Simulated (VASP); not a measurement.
Wanted: the native input for a VASP 6.6.1 run.

| Quantity | Value |
| --- | --- |
| Task | single point |
| Functional | PBE |
| Potentials or basis | VASP PAW PBE potentials, release 64 (Ca_sv, Cu, Os, C, N) |
| Cutoff | 520 eV |
| k mesh | 4 × 4 × 4 |
| Occupations | gaussian, width 0.1 eV |
| Spin | collinear spin |
| Starting moments | [0.0, 0.0, 1.0, -1.0, 0.0, 0.0, 0.0, 0.0, 0.0, 0.0, 0.0, 0.0, 0.0, 0.0, 0.0, 0.0] μB |
| Dipole correction | no |
| Further INCAR settings | LREAL = Auto; ALGO = Normal; EDIFF = 1e-06; NBANDS = 64 |

The structure of Ca2CuOsC6N6 lies in POSCAR:

```
Ca2CuOsC6N6
1.0
    0.0000000000      5.3249946338      5.3249946338
    5.3249946338      0.0000000000      5.3249946338
    5.3249946338      5.3249946338      0.0000000000
Ca Cu Os C N
2 1 1 6 6
Direct
    0.2500000000      0.2500000000      0.2500000000
    0.7500000000      0.7500000000      0.7500000000
    0.0000000000      0.0000000000      0.0000000000
    0.5000000000      0.5000000000      0.5000000000
    0.7968808460      0.2031191540      0.2031191540
    0.2031191540      0.7968808460      0.2031191540
    0.2031191540      0.2031191540      0.7968808460
    0.2031191540      0.7968808460      0.7968808460
    0.7968808460      0.2031191540      0.7968808460
    0.7968808460      0.7968808460      0.2031191540
    0.6857921185      0.3142078815      0.3142078815
    0.3142078815      0.6857921185      0.3142078815
    0.3142078815      0.3142078815      0.6857921185
    0.3142078815      0.6857921185      0.6857921185
    0.6857921185      0.3142078815      0.6857921185
    0.6857921185      0.6857921185      0.3142078815
```

The input as run:

INCAR

```
ALGO     = Normal         # electronic algorithm
EDIFF    = 1E-6           # SCF threshold, eV
ENCUT    = 520            # plane-wave cutoff, eV
GGA      = PE             # functional
ISIF     = 2              # what is computed and relaxed
ISMEAR   = 0              # smearing method
ISPIN    = 2              # spin polarisation
LASPH    = True           # aspherical terms in the spheres
LCHARG   = True           # write CHGCAR
LELF     = True           # ELF
LMAXMIX  = 4              # l up to which the mixer works
LORBIT   = 11             # projections on sites
LREAL    = Auto         
LVHAR    = True         
LWAVE    = False          # write WAVECAR
MAGMOM   = 0 0 1 -1 0 0 0 0 0 0 0 0 0 0 0 0 # initial moments
NBANDS   = 64             # bands
NELM     = 150            # most SCF steps
PREC     = Accurate       # precision mode
SIGMA    = 0.1            # smearing width, eV
```

KPOINTS

```
k-points
0
Gamma
  4 4 4
```

Potentials or basis: VASP PAW PBE potentials, release 64 (Ca_sv, Cu, Os, C, N).

Run with:

```sh
$ cat potpaw_PBE.64/Ca_sv/POTCAR potpaw_PBE.64/Cu/POTCAR potpaw_PBE.64/Os/POTCAR potpaw_PBE.64/C/POTCAR potpaw_PBE.64/N/POTCAR > POTCAR
$ mpirun -np 1 vasp_std > vasp.out
```

Results of the run:

The pressure is 0.6 GPa and the largest force is 0.283 eV/Å. The net moment is 0.00 μB per cell and the valence electrons inside the program's atomic spheres are Ca 7.96; Cu 9.90; Os 7.82; C 2.53; N 3.91.

Run time: 32 min on 1 thread of Oxide Virtual Turin-like Processor (shared host), peak memory 0.67 GiB.
